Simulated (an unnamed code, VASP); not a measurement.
## One calculation of ScAl3, two programs

File INCAR:

```
ALGO = Normal
EDIFF = 1E-7
ENCUT = 520
GGA = PE
ISIF = 2
ISMEAR = 0
LASPH = True
LCHARG = False
LREAL = False
LWAVE = False
NBANDS = 18
NELM = 60
PREC = Accurate
SIGMA = 0.1
```

The input KPOINTS:

```
k-points
0
Gamma
  10 10 10
```

POSCAR

```
ScAl3
1.0
    3.9782792691      0.0000000000      0.0000000000
    0.0000000000      3.9782792691      0.0000000000
    0.0000000000      0.0000000000      3.9782792691
Sc Al
1 3
Direct
    0.0000000000      0.0000000000      0.0000000000
    0.5000000000      0.0000000000      0.5000000000
    0.0000000000      0.5000000000      0.5000000000
    0.5000000000      0.5000000000      0.0000000000
```

Input for the unnamed code:

```yaml
crystal:
  lattice:
    - [3.9782792691, 0.0, 0.0]
    - [0.0, 3.9782792691, 0.0]
    - [0.0, 0.0, 3.9782792691]
  atoms:
    - { symbol: Sc, position: [0.0, 0.0, 0.0] }
    - { symbol: Al, position: [0.5, 0.0, 0.5] }
    - { symbol: Al, position: [0.0, 0.5, 0.5] }
    - { symbol: Al, position: [0.5, 0.5, 0.0] }
basis:
  ecutwfc: 420
kpoints:
  mp_grid: { grid: [10, 10, 10] }
hamiltonian:
  xc: pbe
scf:
  occupations: { method: gaussian, width: 0.1 }
output:
  forces: true
  stress: true
  eigenvalues: true
```

Alike in both runs: task single point; functional PBE; k mesh 10 × 10 × 10; occupations gaussian, width 0.1 eV; no spin polarisation.

|  | VASP | unnamed code |
| --- | --- | --- |
| version | VASP 6.6.1 | unnamed code |
| potentials or method | VASP PAW PBE potentials, release 64 (Sc_sv, Al) | scalar-relativistic, plane waves, PAW |
| plane-wave cutoff (eV) | 520 | 420 |
| valence electrons in the cell | 20 | 20 |

|  | VASP | unnamed code | unnamed code less VASP |
| --- | --- | --- | --- |
| gap on the k mesh at the Fermi level (eV) | none | none | - |
| pressure (GPa) | 10.0 | 9.9 | -0.06 |

A gap of «none» marks a metal or a gap that the smearing closes.

How long it took:

|  | unnamed code | VASP |
| --- | --- | --- |
| wall time | 3.6 s | not given |
| run on | 1 thread | 1 core |
| processor | AMD EPYC 7R43 (Zen 3) | Intel Xeon Platinum 8259CL (Skylake/Cascade Lake) |
| launch command | `dft run input.yaml --threads 1 --pin off --max-ram 2560MiB --backend cpu --events-out ev --progress --plain --runs-dir out` | `mpirun -np 1 vasp_std > vasp.out` |

Each time is that of a single run on a shared host, so it is rough. A run may also have computed things that aren't shown. The unnamed code was a development build.
